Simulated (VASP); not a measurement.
# Mg3CdS4 in VASP: notebook

The runs below take Mg3CdS4 through single point, with PBE.

Program: VASP 6.6.1. These are calculated values, not measurements. Logs are shortened: lines on timing, memory, paths and dates and some standing lists are left out, and cuts for length are marked.

## Step 1: The cell of the first run

Symmetry: Pm-3m, No. 221, cubic system. Conventional cell: a = 5.313 Å, b = 5.313 Å, c = 5.313 Å, α = 90.00°, β = 90.00°, γ = 90.00°. Mg (site symmetry 4/mmm) has 6 S at 2.66 Å within 3.5 Å. Within 3.5 Å of Cd (site symmetry m-3m) lie 6 S at 2.66 Å. Within 3.5 Å of S (site symmetry 4/mmm) lie 4 Mg at 2.66 Å and 2 Cd at 2.66 Å. Within 3.5 Å of S (site symmetry m-3m) lie 6 Mg at 2.66 Å.

## Step 2: Single point, PBE

INCAR

```
SYSTEM = Mg3CdS4
ALGO = Normal
EDIFF = 1E-7
ENCUT = 520
GGA = PE
ISIF = 2
ISMEAR = 0
LASPH = .True.
LCHARG = .False.
LREAL = .False.
LWAVE = .False.
NBANDS = 31
NELM = 80
PREC = Accurate
SIGMA = 0.02
```

KPOINTS

```
k-points
0
Gamma
  8 8 8
  0 0 0
```

POSCAR

```
Mg3CdS4
1.0
    5.3134949000      0.0000000000      0.0000000000
    0.0000000000      5.3134949000      0.0000000000
    0.0000000000      0.0000000000      5.3134949000
Mg Cd S
3 1 4
Direct
    0.5000000000      0.0000000000      0.5000000000
    0.5000000000      0.5000000000      0.0000000000
    0.0000000000      0.5000000000      0.5000000000
    0.0000000000      0.0000000000      0.0000000000
    0.0000000000      0.5000000000      0.0000000000
    0.5000000000      0.5000000000      0.5000000000
    0.0000000000      0.0000000000      0.5000000000
    0.5000000000      0.0000000000      0.0000000000
```

Potentials or basis: VASP PAW PBE potentials, release 64 (Mg, Cd, S).

On the command line:

```bash
cat potpaw_PBE.64/Mg/POTCAR potpaw_PBE.64/Cd/POTCAR potpaw_PBE.64/S/POTCAR > POTCAR
mpirun -np 1 vasp_std > vasp.out
```

OUTCAR:

```text
SYSTEM = Mg3CdS4
   EDIFF = 1E-7
   ENCUT = 520
   GGA = PE
   ISIF = 2
   ISMEAR = 0
   LASPH = .True.
   LREAL = .False.
   NELM = 80
   PREC = Accurate

 ion  position               nearest neighbor table
   1  0.500  0.000  0.500-   6 2.66   7 2.66   8 2.66   8 2.66   6 2.66   7 2.66
   2  0.500  0.500  0.000-   5 2.66   6 2.66   8 2.66   6 2.66   8 2.66   5 2.66
   3  0.000  0.500  0.500-   5 2.66   6 2.66   7 2.66   5 2.66   7 2.66   6 2.66
   4  0.000  0.000  0.000-   5 2.66   7 2.66   8 2.66   7 2.66   5 2.66   8 2.66
   5  0.000  0.500  0.000-   2 2.66   3 2.66   4 2.66   3 2.66   4 2.66   2 2.66
   6  0.500  0.500  0.500-   1 2.66   2 2.66   3 2.66   2 2.66   1 2.66   3 2.66
   7  0.000  0.000  0.500-   1 2.66   3 2.66   4 2.66   4 2.66   3 2.66   1 2.66
   8  0.500  0.000  0.000-   1 2.66   2 2.66   4 2.66   1 2.66   2 2.66   4 2.66

  LATTYP: Found a simple cubic cell.
 ALAT       =     5.3134949000

  Lattice vectors:

 A1 = (   5.3134949000,   0.0000000000,   0.0000000000)
 A2 = (   0.0000000000,   5.3134949000,   0.0000000000)
 A3 = (   0.0000000000,   0.0000000000,   5.3134949000)

Analysis of symmetry for initial positions (statically):
=====================================================================
 Subroutine PRICEL returns:
 Original cell was already a primitive cell.

 Routine SETGRP: Setting up the symmetry group for a
 simple cubic supercell.

 Subroutine GETGRP returns: Found 48 space group operations
 (whereof 48 operations were pure point group operations)
 out of a pool of 48 trial point group operations.

The static configuration has the point symmetry O_h .

Analysis of symmetry for dynamics (positions and initial velocities):
=====================================================================
 Subroutine PRICEL returns:
 Original cell was already a primitive cell.

 Routine SETGRP: Setting up the symmetry group for a
 simple cubic supercell.

 Subroutine GETGRP returns: Found 48 space group operations
 (whereof 48 operations were pure point group operations)
 out of a pool of 48 trial point group operations.

The dynamic configuration has the point symmetry O_h .

 Subroutine INISYM returns: Found 48 space group operations
 (whereof 48 operations are pure point group operations),
 and found     1 'primitive' translations

----------------------------------------------------------------------------------------

                                     Primitive cell
[... 103 lines left out ...]
   EDIFF  = 0.1E-06   stopping-criterion for ELM
   LREAL  =      F    real-space projection
   EDIFFG = 0.1E-05   stopping-criterion for IOM
   NSW    =      0    number of steps for IOM
   IBRION =     -1    ionic relax: 0-MD 1-quasi-New 2-CG
   NFREE  =      0    steps in history (QN), initial steepest desc. (CG)
   ISIF   =      2    stress and relaxation
   ISYM   =      2    0-nonsym 1-usesym 2-fastsym
   POTIM  = 0.5000    time-step for ionic-motion
   TEBEG  =    0.0;   TEEND  =   0.0 temperature during run
   PSTRESS=    0.0 pullay stress
   NELECT =      42.0000    total number of electrons
   NUPDOWN=      -1.0000    fix difference up-down
   EMIN   =  10.00;   EMAX   =-10.00  energy-range for DOS
   EFERMI =   0.00;   METHOD = LEGACY
   ISMEAR =     0;   SIGMA  =   0.02  broadening in eV -4-tet -1-fermi 0-gaus
   EFERMI_NEDOS =   21; number of points for ismear=-14 and -15
   IALGO  =     38    algorithm
   IMIX   =      4    mixing-type and parameters
     AMIX     =   0.40;   BMIX     =  1.00
     AMIX_MAG =   1.60;   BMIX_MAG =  1.00
  volume/ion in A,a.u.               =      18.75       126.55
  Fermi-wavevector in a.u.,A,eV,Ry     =   1.070971  2.023841 15.605591  1.146979
  Thomas-Fermi vector in A             =   2.206697
   LORBIT       =      0    0 simple, 1 ext, 2 COOP (PROOUT), +10 PAW based schemes
   GGA     = PE    functional components
   LHFCALC =     F    Hartree Fock is set to
   AEXX    =    0.0000 exact exchange contribution
   IVDW    =     0    specifies the selected vdW correction
   LEPSILON=     F    determine dielectric tensor
   LRPA    =     F    only Hartree local field effects (RPA)
 non-spin polarized calculation
 Gauss-broadening in eV      SIGMA  =   0.02
  energy-cutoff  :      520.00
  volume of cell :      150.02
 maximum number of plane-waves:      4076
 NGX is ok and might be reduce to    40
   NGX = 19   NGY = 19   NGZ = 19

 number of electron      42.0000015 magnetization

 Free energy of the ion-electron system (eV)
  ---------------------------------------------------
  ext. energy  EPLUGINS =         0.00000000
  ---------------------------------------------------
  free energy    TOTEN  =       -31.18503024 eV

  energy without entropy =      -31.18503024  energy(sigma->0) =      -31.18503024

 E-fermi :   3.9074     XC(G=0):  -9.7833

 val. band max:        3.8099187726   @ k =   0.5000   0.5000   0.5000
 cond. band min:       4.3181563728   @ k =   0.0000   0.0000   0.0000
 fundamental gap:      0.5082376001
 Fermi energy:         3.9073562481

 k-point     1 :       0.0000    0.0000    0.0000
  band No.  band energies     occupation
      1      -9.2709      2.00000
      2      -8.0193      2.00000
      3      -8.0193      2.00000
      4      -7.7293      2.00000
      5      -3.8729      2.00000
      6      -3.8729      2.00000
[... 805 lines left out ...]
     30      10.8639      0.00000
     31      10.9140      0.00000

 [... further k-points ...]
[... 5 lines left out ...]
  --------------------------------------------------------------------------------------
  -------------------------------------------------------------------------------------
  Total       -0.0787776     -0.0787776     -0.0787776     -0.0000000     -0.0000000      0.0000000
  in kB       -0.8413416     -0.8413416     -0.8413416     -0.0000000     -0.0000000      0.0000000
  external PRESSURE =      -0.8413416 kB  Pullay stress =       0.0000000 kB

 VOLUME and BASIS-vectors are now :
 -----------------------------------------------------------------------------
  energy-cutoff  :      520.00
  volume of cell :      150.02
      direct lattice vectors                 reciprocal lattice vectors
     5.313494900  0.000000000  0.000000000     0.188200049  0.000000000  0.000000000
     0.000000000  5.313494900  0.000000000     0.000000000  0.188200049  0.000000000
     0.000000000  0.000000000  5.313494900     0.000000000  0.000000000  0.188200049

 POSITION                                       TOTAL-FORCE (eV/Angst)
 -----------------------------------------------------------------------------------
      2.65675      0.00000      2.65675         0.000000      0.000000      0.000000
      2.65675      2.65675      0.00000         0.000000      0.000000      0.000000
      0.00000      2.65675      2.65675         0.000000      0.000000      0.000000
      0.00000      0.00000      0.00000         0.000000      0.000000      0.000000
      0.00000      2.65675      0.00000         0.000000      0.000000      0.000000
      2.65675      2.65675      2.65675         0.000000      0.000000      0.000000
      0.00000      0.00000      2.65675         0.000000      0.000000      0.000000
      2.65675      0.00000      0.00000         0.000000      0.000000      0.000000
 -----------------------------------------------------------------------------------
    total drift:                                0.000000      0.000000      0.000000

  FREE ENERGIE OF THE ION-ELECTRON SYSTEM (eV)
  ---------------------------------------------------
  free  energy   TOTEN  =       -31.1850302351 eV

  energy  without entropy=      -31.1850302351  energy(sigma->0) =      -31.18503024
```

stdout:

```text
POSCAR found type information on POSCAR MgCdS
 POSCAR found :  3 types and       8 ions
 scaLAPACK will be used
 LDA part: xc-table for (Slater+PW92), standard interpolation
 POSCAR, INCAR and KPOINTS ok, starting setup
 FFT: planning ... GRIDC
 FFT: planning ... GRID_SOFT
 FFT: planning ... GRID
 WAVECAR not read
 entering main loop
```

Wall time 57 s (1 thread of Intel Xeon 6975P-C (Granite Rapids), shared host); peak memory 0.33 GiB.

Results:

- Free energy: -31.1850 eV
- Pressure: -0.1 GPa
- Band gap on the k mesh: 0.51 eV (least direct gap 1.21 eV)

## Step 3: Single point, PBE

INCAR

```
SYSTEM = Mg3CdS4
PREC = Accurate ; ENCUT = 520
EDIFF = 1E-7 ; ISMEAR = 0
SIGMA = 0.1 ; LREAL = .False.
LASPH = .True. ; NELM = 80
ALGO = Normal ; ISIF = 2
LWAVE = .False. ; LCHARG = .False.
GGA = PE ; NBANDS = 31
```

KPOINTS

```
regular mesh
0
Gamma
  4 4 4
  0 0 0
```

POSCAR

```
Mg3CdS4
1.0
    5.3135250241      0.0003928451      0.0001351940
    0.0004060470      5.3141273839      0.0004429161
    0.0001226909      0.0003926398      5.3122820082
Mg Cd S
3 1 4
Direct
    0.4998201198     -0.0004275117      0.4999597725
    0.5001699003      0.4998799328     -0.0000755764
    0.0001670851      0.4999589402      0.4999772476
   -0.0003392673      0.0003228740      0.0000113565
    0.0001463824      0.5002577249      0.0000257955
    0.5001709541      0.4999270942      0.5000189219
    0.0000294544      0.0000253201      0.5000479504
    0.4998353713      0.0000556253      0.0000345319
```

Potentials or basis: VASP PAW PBE potentials, release 64 (Mg, Cd, S).

On the command line:

```bash
cat potpaw_PBE.64/Mg/POTCAR potpaw_PBE.64/Cd/POTCAR potpaw_PBE.64/S/POTCAR > POTCAR
mpirun -np 1 vasp_std > vasp.out
```

OUTCAR:

```text
SYSTEM = Mg3CdS4
   PREC = Accurate
   ENCUT = 520
   EDIFF = 1E-7
   ISMEAR = 0
   LREAL = .False.
   LASPH = .True.
   NELM = 80
   ISIF = 2
   GGA = PE

 ion  position               nearest neighbor table
   1  0.500  1.000  0.500-   6 2.66   7 2.66   8 2.66   8 2.66   7 2.66   6 2.66
   2  0.500  0.500  1.000-   6 2.66   8 2.66   5 2.66   6 2.66   5 2.66   8 2.66
   3  0.000  0.500  0.500-   5 2.66   5 2.66   7 2.66   6 2.66   6 2.66   7 2.66
   4  1.000  0.000  0.000-   8 2.66   7 2.66   7 2.66   5 2.66   5 2.66   8 2.66
   5  0.000  0.500  0.000-   3 2.66   3 2.66   2 2.66   4 2.66   2 2.66   4 2.66
   6  0.500  0.500  0.500-   1 2.66   2 2.66   2 2.66   3 2.66   3 2.66   1 2.66
   7  0.000  0.000  0.500-   1 2.66   4 2.66   4 2.66   3 2.66   3 2.66   1 2.66
   8  0.500  0.000  0.000-   1 2.66   4 2.66   2 2.66   1 2.66   4 2.66   2 2.66

  LATTYP: Found a triclinic cell.
 ALAT       =     7.5145970939
 B/A-ratio  =     0.7069283899
 C/A-ratio  =     0.7070938034
 COS(alpha) =     0.0000485445
 COS(beta)  =     0.0001406370
 COS(gamma) =     0.7070396003

  Lattice vectors:

 A1 = (   0.0005287379,   5.3145200237,   5.3127249243)
 A2 = (   0.0001226909,   0.0003926398,   5.3122820082)
 A3 = (   5.3135250241,   0.0003928451,   0.0001351940)

Analysis of symmetry for initial positions (statically):
=====================================================================
 Subroutine PRICEL returns:
 Original cell was already a primitive cell.

 Routine SETGRP: Setting up the symmetry group for a
 triclinic supercell.

 Subroutine GETGRP returns: Found  1 space group operations
 (whereof  1 operations were pure point group operations)
 out of a pool of  2 trial point group operations.

The static configuration has the point symmetry C_1 .

Analysis of symmetry for dynamics (positions and initial velocities):
=====================================================================
 Subroutine PRICEL returns:
 Original cell was already a primitive cell.

 Routine SETGRP: Setting up the symmetry group for a
 triclinic supercell.

[... 138 lines left out ...]
  Fermi-wavevector in a.u.,A,eV,Ry     =   1.071008  2.023911 15.606669  1.147058
  Thomas-Fermi vector in A             =   2.206735
   LORBIT       =      0    0 simple, 1 ext, 2 COOP (PROOUT), +10 PAW based schemes
   GGA     = PE    functional components
   LHFCALC =     F    Hartree Fock is set to
   AEXX    =    0.0000 exact exchange contribution
   IVDW    =     0    specifies the selected vdW correction
   LEPSILON=     F    determine dielectric tensor
   LRPA    =     F    only Hartree local field effects (RPA)
 non-spin polarized calculation
 Gauss-broadening in eV      SIGMA  =   0.10
  energy-cutoff  :      520.00
  volume of cell :      150.00
 maximum number of plane-waves:      4076
   NGX = 19   NGY = 19   NGZ = 19

 number of electron      42.0000015 magnetization

 Free energy of the ion-electron system (eV)
  ---------------------------------------------------
  ext. energy  EPLUGINS =         0.00000000
  ---------------------------------------------------
  free energy    TOTEN  =       -31.18306865 eV

  energy without entropy =      -31.18306292  energy(sigma->0) =      -31.18306578

 E-fermi :   4.0780     XC(G=0):  -9.7836

 val. band max:        3.8124529535   @ k =   0.5000   0.5000   0.5000
 cond. band min:       4.3188010524   @ k =   0.0000   0.0000   0.0000
 fundamental gap:      0.5063480989
 Fermi energy:         4.0780406142

 k-point     1 :       0.0000    0.0000    0.0000
  band No.  band energies     occupation
      1      -9.2701      2.00000
      2      -8.0183      2.00000
      3      -8.0181      2.00000
      4      -7.7282      2.00000
      5      -3.8735      2.00000
      6      -3.8735      2.00000
[... 805 lines left out ...]
     30      11.0394      0.00000
     31      11.1064      0.00000

 [... further k-points ...]
[... 5 lines left out ...]
  --------------------------------------------------------------------------------------
  -------------------------------------------------------------------------------------
  Total       -0.0730647     -0.0823238     -0.0539438     -0.0065016     -0.0068174     -0.0021179
  in kB       -0.7804090     -0.8793062     -0.5761779     -0.0694444     -0.0728176     -0.0226216
  external PRESSURE =      -0.7452977 kB  Pullay stress =       0.0000000 kB

 VOLUME and BASIS-vectors are now :
 -----------------------------------------------------------------------------
  energy-cutoff  :      520.00
  volume of cell :      150.00
      direct lattice vectors                 reciprocal lattice vectors
     5.313525024  0.000392845  0.000135194     0.188198983 -0.000014380 -0.000004346
     0.000406047  5.314127384  0.000442916    -0.000013912  0.188177652 -0.000013908
     0.000122691  0.000392640  5.312282008    -0.000004788 -0.000015689  0.188243020

 POSITION                                       TOTAL-FORCE (eV/Angst)
 -----------------------------------------------------------------------------------
      2.65627      5.31225      2.65644         0.002027      0.004338      0.000728
      2.65799      2.65701      5.31217        -0.001207      0.001987      0.001046
      0.00115      2.65704      2.65624        -0.000349      0.000787      0.000443
      5.31172      0.00211      0.00020         0.002965     -0.001382      0.000587
      0.00098      2.65843      0.00036        -0.000844     -0.001738     -0.000340
      2.65794      2.65707      2.65653        -0.001132     -0.001567     -0.000706
      0.00022      0.00033      2.65640        -0.001258     -0.000564     -0.001085
      2.65589      0.00049      0.00025        -0.000202     -0.001861     -0.000674
 -----------------------------------------------------------------------------------
    total drift:                               -0.000012     -0.000030     -0.000014

  FREE ENERGIE OF THE ION-ELECTRON SYSTEM (eV)
  ---------------------------------------------------
  free  energy   TOTEN  =       -31.1830686468 eV

  energy  without entropy=      -31.1830629226  energy(sigma->0) =      -31.18306578
```

stdout:

```text
POSCAR found type information on POSCAR MgCdS
 POSCAR found :  3 types and       8 ions
 scaLAPACK will be used
 LDA part: xc-table for (Slater+PW92), standard interpolation
 POSCAR, INCAR and KPOINTS ok, starting setup
 FFT: planning ... GRIDC
 FFT: planning ... GRID_SOFT
 FFT: planning ... GRID
 WAVECAR not read
 entering main loop
```

Wall time 65 s (1 thread of Intel Xeon 6975P-C (Granite Rapids), shared host); peak memory 0.33 GiB.

Results:

| Item | Value |
| --- | --- |
| Free energy | -31.1831 eV |
| Pressure | -0.1 GPa |
| Largest force | 0.005 eV/Å |
| Band gap on the k mesh | 0.51 eV (least direct gap 1.20 eV) |

Forces in eV/Å, atoms in the order of the input:
```
Mg   0.002  0.004  0.001
Mg  -0.001  0.002  0.001
Mg   0.000  0.001  0.000
Cd   0.003 -0.001  0.001
S   -0.001 -0.002  0.000
S   -0.001 -0.002 -0.001
S   -0.001 -0.001 -0.001
S    0.000 -0.002 -0.001
```

A k mesh can miss the band edges.
